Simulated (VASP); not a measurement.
# CaO (R3m) in VASP: relaxation of cell and atoms with PBEsol

Aim: the relaxation of cell and atoms of CaO with PBEsol.

Everything below comes from runs of VASP 6.6.1. Logs are shortened: lines on timing, memory, paths and dates and some standing lists are left out, and cuts for length are marked.

## Step 1: The cell of the first run

The structure is trigonal, space group R3m (No. 160). Conventional cell: a = 2.876 Å, b = 2.876 Å, c = 11.630 Å, α = 90.00°, β = 90.00°, γ = 120.00°. Ca (site symmetry 3m) has 3 O at 1.66 Å within 2.2 Å. O (site symmetry 3m) has 3 Ca at 1.66 Å within 2.2 Å.

## Step 2: Relaxation of cell and atoms, PBEsol

Input file INCAR:

```
ALGO = Normal
EDIFF = 1E-7
EDIFFG = -0.01
ENCUT = 1340
GGA = PS
GGA_COMPAT = F
IBRION = 2
ISIF = 3
ISMEAR = -1
LASPH = T
LCHARG = F
LREAL = F
LWAVE = F
NELM = 120
NELMIN = 4
NSW = 100
PREC = Accurate
SIGMA = 0.03
```

Input file KPOINTS:

```
k-points
0
Gamma
  8 8 8
```

Input file POSCAR:

```
CaO
1.0
    1.4380187400      0.8302405000      3.8767951600
   -1.4380187400      0.8302405000      3.8767951600
    0.0000000000     -1.6604810100      3.8767951600
Ca O
1 1
Direct
    0.9996712000      0.9996712000      0.9996712000
    0.3327618000      0.3327618000      0.3327618000
```

Potentials or basis: VASP PAW PBE potentials, release 64 (Ca_sv, O_h).

The run is started by

```console
cat potpaw_PBE.64/Ca_sv/POTCAR potpaw_PBE.64/O_h/POTCAR > POTCAR
mpirun -np 1 vasp_std > vasp.out
```

OUTCAR:

```text
EDIFF = 1E-7
   EDIFFG = -0.01
   ENCUT = 1340
   GGA = PS
   IBRION = 2
   ISIF = 3
   ISMEAR = -1
   LASPH = T
   LREAL = F
   NELM = 120
   NELMIN = 4
   NSW = 100
   PREC = Accurate

 ion  position               nearest neighbor table
   1  1.000  1.000  1.000-   2 1.66   2 1.66   2 1.66
   2  0.333  0.333  0.333-   1 1.66   1 1.66   1 1.66

  LATTYP: Found a trigonal (rhomboedric) cell.
 ALAT       =     4.2174326191
 COS(alpha) =     0.7674786789

  Lattice vectors:

 A1 = (   1.4380187400,   0.8302405000,   3.8767951600)
 A2 = (  -1.4380187400,   0.8302405000,   3.8767951600)
 A3 = (   0.0000000000,  -1.6604810100,   3.8767951600)

Analysis of symmetry for initial positions (statically):
=====================================================================
 Subroutine PRICEL returns:
 Original cell was already a primitive cell.

 Routine SETGRP: Setting up the symmetry group for a
 trigonal (rhombohedral) supercell.

 Subroutine GETGRP returns: Found  6 space group operations
 (whereof  6 operations were pure point group operations)
 out of a pool of 12 trial point group operations.

The static configuration has the point symmetry C_3v.

Analysis of symmetry for dynamics (positions and initial velocities):
=====================================================================
 Subroutine PRICEL returns:
 Original cell was already a primitive cell.

 Routine SETGRP: Setting up the symmetry group for a
 trigonal (rhombohedral) supercell.

 Subroutine GETGRP returns: Found  6 space group operations
 (whereof  6 operations were pure point group operations)
 out of a pool of 12 trial point group operations.

The dynamic configuration has the point symmetry C_3v.

 Subroutine INISYM returns: Found  6 space group operations
 (whereof  6 operations are pure point group operations),
 and found     1 'primitive' translations

----------------------------------------------------------------------------------------

                                     Primitive cell

  volume of cell :      27.7711

  direct lattice vectors                    reciprocal lattice vectors
     1.438018740  0.830240500  3.876795160     0.347700615  0.200745044  0.085981673
    -1.438018740  0.830240500  3.876795160    -0.347700615  0.200745044  0.085981673
     0.000000000 -1.660481010  3.876795160     0.000000000 -0.401490089  0.085981673

  length of vectors
     4.217432619  4.217432619  4.217432619     0.410593642  0.410593642  0.410593643

  position of ions in fractional coordinates (direct lattice)
     0.999671200  0.999671200  0.999671200
     0.332761800  0.332761800  0.332761800

  ion indices of the primitive-cell ions
   primitive index   ion index
                 1           1
                 2           2

----------------------------------------------------------------------------------------

 KPOINTS: k-points

Automatic generation of k-mesh.
 Grid dimensions read from file:
 generate k-points for:    8    8    8

 Generating k-lattice:

  Cartesian coordinates                     Fractional coordinates (reciprocal lattice)
     0.043462577  0.025093131  0.010747709     0.125000000  0.000000000  0.000000000
    -0.043462577  0.025093131  0.010747709     0.000000000  0.125000000  0.000000000
     0.000000000 -0.050186261  0.010747709     0.000000000  0.000000000  0.125000000

  Length of vectors
     0.051324205  0.051324205  0.051324205

  Shift w.r.t. Gamma in fractional coordinates (k-lattice)
     0.000000000  0.000000000  0.000000000

 Subroutine IBZKPT returns following result:
 ===========================================

 Found     65 irreducible k-points:

 Following reciprocal coordinates:
            Coordinates               Weight
  0.000000  0.000000  0.000000      1.000000
  0.125000 -0.000000  0.000000      6.000000
  0.250000 -0.000000  0.000000      6.000000
  0.375000  0.000000  0.000000      6.000000
  0.500000 -0.000000  0.000000      3.000000
  0.125000  0.125000  0.000000      6.000000
[... 16 lines left out ...]
  0.250000  0.125000  0.125000      6.000000
  0.375000  0.125000  0.125000      6.000000
 [... further k-points ...]
   k-points           NKPTS =     65   k-points in BZ     NKDIM =     65   number of bands    NBANDS=     12
   number of dos      NEDOS =    301   number of ions     NIONS =      2
   total plane-waves  NPLWV = 125000
   dimension x,y,z NGX =    50 NGY =   50 NGZ =   50
   dimension x,y,z NGXF=   100 NGYF=  100 NGZF=  100
   ions per type =               1   1
   NGX,Y,Z   is equivalent  to a cutoff of  19.71, 19.71, 19.71 a.u.
   NGXF,Y,Z  is equivalent  to a cutoff of  39.42, 39.42, 39.42 a.u.
 SYSTEM =  unknown system
   PREC   = accura    normal or accurate (medium, high low for compatibility)
   ISTART =      0    job   : 0-new  1-cont  2-samecut
   ICHARG =      2    charge: 1-file 2-atom 10-const
   ISPIN  =      1    spin polarized calculation?
   LNONCOLLINEAR =      F non collinear calculations
   LSORBIT =      F    spin-orbit coupling
   LASPH  =      T    aspherical Exc in radial PAW
   ENCUT  = 1340.0 eV  98.49 Ry    9.92 a.u.  12.59 12.59 12.59*2*pi/ulx,y,z
   NELM   =    120;   NELMIN=  4; NELMDL= -5     # of ELM steps
   EDIFF  = 0.1E-06   stopping-criterion for ELM
   LREAL  =      F    real-space projection
   EDIFFG = -.1E-01   stopping-criterion for IOM
   NSW    =    100    number of steps for IOM
   IBRION =      2    ionic relax: 0-MD 1-quasi-New 2-CG
   NFREE  =      1    steps in history (QN), initial steepest desc. (CG)
   ISIF   =      3    stress and relaxation
   ISYM   =      2    0-nonsym 1-usesym 2-fastsym
   POTIM  = 0.5000    time-step for ionic-motion
   TEBEG  =    0.0;   TEEND  =   0.0 temperature during run
   PSTRESS=    0.0 pullay stress
   NELECT =      16.0000    total number of electrons
   NUPDOWN=      -1.0000    fix difference up-down
   EMIN   =  10.00;   EMAX   =-10.00  energy-range for DOS
   EFERMI =   0.00;   METHOD = LEGACY
   ISMEAR =    -1;   SIGMA  =   0.03  broadening in eV -4-tet -1-fermi 0-gaus
   EFERMI_NEDOS =   21; number of points for ismear=-14 and -15
   IALGO  =     38    algorithm
   IMIX   =      4    mixing-type and parameters
     AMIX     =   0.40;   BMIX     =  1.00
     AMIX_MAG =   1.60;   BMIX_MAG =  1.00
  volume/ion in A,a.u.               =      13.89        93.70
  Fermi-wavevector in a.u.,A,eV,Ry     =   1.362231  2.574243 25.247954  1.855672
  Thomas-Fermi vector in A             =   2.488738
   LORBIT       =      0    0 simple, 1 ext, 2 COOP (PROOUT), +10 PAW based schemes
   GGA     = PS    functional components
   LHFCALC =     F    Hartree Fock is set to
   AEXX    =    0.0000 exact exchange contribution
   IVDW    =     0    specifies the selected vdW correction
   LEPSILON=     F    determine dielectric tensor
   LRPA    =     F    only Hartree local field effects (RPA)
 conjugate gradient relaxation of ions
 non-spin polarized calculation
  energy-cutoff  :     1340.00
  volume of cell :       27.77
 maximum number of plane-waves:      3143
   NGX = 25   NGY = 25   NGZ = 25

--------------------------------------- Ionic step        1  -------------------------------------------

 number of electron      16.0000000 magnetization

 Free energy of the ion-electron system (eV)
  ---------------------------------------------------
  ext. energy  EPLUGINS =         0.00000000
  ---------------------------------------------------
  free energy    TOTEN  =        -3.38214662 eV

  energy without entropy =       -3.37908660  energy(sigma->0) =       -3.38061661

------------------------ aborting loop because EDIFF is reached ----------------------------------------

  FORCE on cell =-STRESS in cart. coord.  units (eV):
  Direction    XX          YY          ZZ          XY          YZ          ZX
  --------------------------------------------------------------------------------------
  -------------------------------------------------------------------------------------
  Total       39.1221242     39.1221239      0.1559319      0.0000000     -0.0000000      0.0000000
  in kB     2257.0461672   2257.0461492      8.9960724      0.0000000     -0.0000000      0.0000000
  external PRESSURE =    1507.6961296 kB  Pullay stress =       0.0000000 kB
[... 1185 lines left out ...]
 k-point    24 :       0.3750    0.1250    0.1250
  band No.  band energies     occupation
      1     -35.6941      2.00000
      2     -17.3817      2.00000
      3     -16.7604      2.00000
      4     -16.7028      2.00000
      5     -12.8584      2.00000
      6      -0.0938      2.00000
      7       1.0485      2.00000
      8       1.2146      2.00000
      9       7.4742      0.00000
     10       7.6679      0.00000
     11       9.1098      0.00000
     12      10.5319      0.00000

 [... further k-points ...]

[... ionic steps 4 to 48 ...]

--------------------------------------- Ionic step       49  -------------------------------------------

 number of electron      16.0000000 magnetization

------------------------ aborting loop because EDIFF is reached ----------------------------------------

  FORCE on cell =-STRESS in cart. coord.  units (eV):
  Direction    XX          YY          ZZ          XY          YZ          ZX
  --------------------------------------------------------------------------------------
  -------------------------------------------------------------------------------------
  Total        0.0025770      0.0025770      0.0118475      0.0000000     -0.0000000      0.0000000
  in kB        0.1185211      0.1185211      0.5448796      0.0000000     -0.0000000      0.0000000
  external PRESSURE =       0.2606406 kB  Pullay stress =       0.0000000 kB
[... 57 lines left out ...]
  energy  without entropy=      -12.9578180012  energy(sigma->0) =      -12.95781800

--------------------------------------- Ionic step       51  -------------------------------------------

 number of electron      16.0000000 magnetization

 Free energy of the ion-electron system (eV)
  ---------------------------------------------------
  ext. energy  EPLUGINS =         0.00000000
  ---------------------------------------------------
  free energy    TOTEN  =       -12.95787927 eV

  energy without entropy =      -12.95787927  energy(sigma->0) =      -12.95787927

 E-fermi :   1.3732     XC(G=0):  -9.3543

 val. band max:        0.6241417289   @ k =   0.5000   0.5000   0.0000
 cond. band min:       3.8740196872   @ k =   0.0000   0.0000   0.0000
 fundamental gap:      3.2498779583
 Fermi energy:         1.3731705171

 k-point     1 :       0.0000    0.0000    0.0000
  band No.  band energies     occupation
      1     -36.2266      2.00000
      2     -17.2444      2.00000
      3     -17.2443      2.00000
      4     -17.2443      2.00000
      5     -14.0987      2.00000
      6      -0.0589      2.00000
      7      -0.0329      2.00000
      8      -0.0329      2.00000
      9       3.8740      0.00000
     10       8.6663      0.00000
     11       8.6663      0.00000
     12      10.3544      0.00000
[... 374 lines left out ...]
  FREE ENERGIE OF THE ION-ELECTRON SYSTEM (eV)
  ---------------------------------------------------
  free  energy   TOTEN  =       -12.9578792731 eV

  energy  without entropy=      -12.9578792731  energy(sigma->0) =      -12.95787927

 reached required accuracy - stopping structural energy minimisation
```

It took 44 min on 1 thread of Intel Xeon 6975P-C (Granite Rapids), shared host; peak memory 0.51 GiB.

What came out:

```yaml
Free_energy: -12.9579 eV
Relaxed_volume: 17.44 Å³/atom
Relaxed_cell: a = 3.675 Å, b = 3.675 Å, c = 3.675 Å, α = 59.71°, β = 59.71°, γ = 59.71°
Space_group_after_relaxing_to_0.1_Å: F-43m (No. 216)
Pressure_after_relaxing: -0.1 GPa
Band_gap_on_the_k_mesh: 3.25 eV (least direct gap 3.91 eV)
```

Final structure:
```cif
data_structure
_symmetry_space_group_name_H-M 'P 1'
_symmetry_Int_Tables_number 1
_cell_length_a 3.6753
_cell_length_b 3.6753
_cell_length_c 3.6753
_cell_angle_alpha 59.709
_cell_angle_beta 59.709
_cell_angle_gamma 59.709
_cell_volume 34.87
loop_
_atom_site_label
_atom_site_type_symbol
_atom_site_fract_x
_atom_site_fract_y
_atom_site_fract_z
_atom_site_occupancy
Ca1 Ca 0.04162 0.04162 0.04162 1
O1 O 0.29081 0.29081 0.29081 1
```

Caveat: the volume moved by over 15 % at a fixed basis, so the end points are rough; the PAW data sets were made with another functional, which shifts forces and pressure a little.
